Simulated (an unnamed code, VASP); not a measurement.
# One calculation of BaTiO3, two programs

```
Ba Ti O
1.0
     3.97387    0.04914   -0.03764
     0.04914    4.20952   -0.00946
    -0.03781   -0.00951    3.99342
Ba Ti O
1 1 3
Cartesian
  0.0817 4.1973 0.1027
  2.0982 2.1397 1.8399
  1.8728 2.2602 0.0344
  1.8416 4.1594 1.9441
  0.0239 2.0206 2.1018
```

Alike in both runs: task single point; functional PBE; k mesh 4 × 4 × 4; no spin polarisation.

```csv
,VASP,unnamed code
version,VASP 6.6.1,unnamed code
potentials or method,"VASP PAW PBE potentials, release 64 (Ba_sv, Ti_sv, O_h), cutoff 1340 eV","plane waves, PAW"
occupations,"gaussian, width 0.01 eV",fixed
valence electrons in the cell,40,40
```

```tsv
	VASP	unnamed code	unnamed code less VASP
pressure (GPa)	1.3	-0.2	-1.56
traceless stress, the component that is largest in VASP (GPa)	-5.73	-5.41	+0.317
rms of the force components (eV/Å)	0.797	0.764	-0.0322
```

Atom by atom the forces differ by 0.062 eV/Å (rms over components). The unnamed code's warnings: stress scf threshold loose.

Neither program's run includes spin-orbit coupling.
